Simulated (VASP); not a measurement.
**MgSe: single point with PBE+D3(BJ)**

The system is MgSe, a slab with vacuum.

```
CELL_PARAMETERS angstrom
4.19400 0.00000 0.00000
-2.09700 3.63211 0.00000
0.00000 0.00000 28.00000
ATOMIC_POSITIONS crystal
Mg 0.33333 0.66667 0.50511
Se 0.66667 0.33333 0.49489
```

```
Program                : VASP 6.6.1
Task                   : single point
Functional             : PBE
Dispersion             : D3(BJ)
Potentials or basis    : VASP PAW PBE potentials, release 64 (Mg, Se)
Cutoff                 : 520 eV
k mesh                 : 6 × 6 × 1
Occupations            : gaussian, width 0.02 eV
Spin                   : no spin polarisation
Dipole correction      : yes
Further INCAR settings : ALGO = Normal; EDIFF = 1e-06; NBANDS = 11; NELMDL = -8
```

| Property | Result |
| --- | --- |
| Largest force | 0.076 eV/Å |
| Band gap on the k mesh | 2.99 eV (least direct gap 3.34 eV) |
| Dispersion energy per atom | -0.127 eV |

Forces in eV/Å, atoms in the order of the input:
```
Mg   0.000  0.000 -0.076
Se   0.000  0.000  0.076
```

Levels at points of the mesh, in eV from the valence-band top:
| k point | band 1 | band 2 | band 3 | band 4 | band 5 | band 6 | band 7 | band 8 | band 9 |
| --- | --- | --- | --- | --- | --- | --- | --- | --- | --- |
| (0.00, 0.00, 0.00) | -11.21 | -0.97 | -0.35 | -0.35 | 2.99 | 4.87 | 5.41 | 5.89 | 6.08 |
| (0.50, 0.00, 0.00) | -10.79 | -2.90 | -0.90 | -0.12 | 4.35 | 4.66 | 7.16 | 7.38 | 8.13 |

Wall time 93 s on 1 thread of Intel Xeon 8481C, with other jobs on the host, peak memory 0.49 GiB.
